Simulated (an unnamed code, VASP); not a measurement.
Two plane-wave programs on Hf2CrWO6

```
O Hf Cr W
1.0
     0.00000    5.10486    0.00000
     5.10486    0.00000    0.00000
     2.55243    2.55243   -3.95693
O Hf Cr W
6 2 1 1
Cartesian
  2.5524 2.5524 -2.1676
  5.1049 5.1049 -1.7893
  1.0567 1.4661 0.0000
  3.6387 1.0567 0.0000
  4.0482 3.6387 0.0000
  1.4661 4.0482 0.0000
  2.5524 5.1049 -1.9785
  5.1049 2.5524 -1.9785
  2.5524 2.5524 0.0000
  0.0000 0.0000 0.0000
```

Alike in both runs: task single point; functional PBE; k mesh 5 × 5 × 5; occupations fermi-dirac, width 0.0509 eV; no spin polarisation.

|  | VASP | unnamed code |
| --- | --- | --- |
| version | VASP 6.6.1 | unnamed code |
| potentials or method | VASP PAW PBE potentials, release 64 (O, Hf_pv, Cr_pv, W_sv), cutoff 520 eV | PAW plane waves |
| valence electrons in the cell | 82 | 116 |

```csv
,VASP,unnamed code,unnamed code less VASP
gap on the k mesh at the Fermi level (eV),none,none,-
rms of the force components (eV/Å),2.864,2.744,-0.1200
```

A gap of «none» marks a metal or a gap that the smearing closes. VASP's potentials hold 82 valence electrons a cell and the unnamed code's 116, so a difference there can come from the potentials and not from the codes.

Spin-orbit coupling is off throughout.

Time and hardware:

|  | VASP | unnamed code |
| --- | --- | --- |
| wall time | not given | 12 s |
| run on | 1 core | 1 thread |
| processor | Intel Xeon Platinum 8259CL (Skylake/Cascade Lake) | Arm Neoverse V2 |
| launch command | `mpirun -np 1 vasp_std > vasp.out` | `dft run input.yaml --threads 1 --pin off --max-ram 2560MiB --backend cpu --events-out ev --progress --plain --runs-dir out` |

Each run was timed once on a host shared with other jobs, which can slow it. A time includes anything else that the run computed. The unnamed code was a development build.
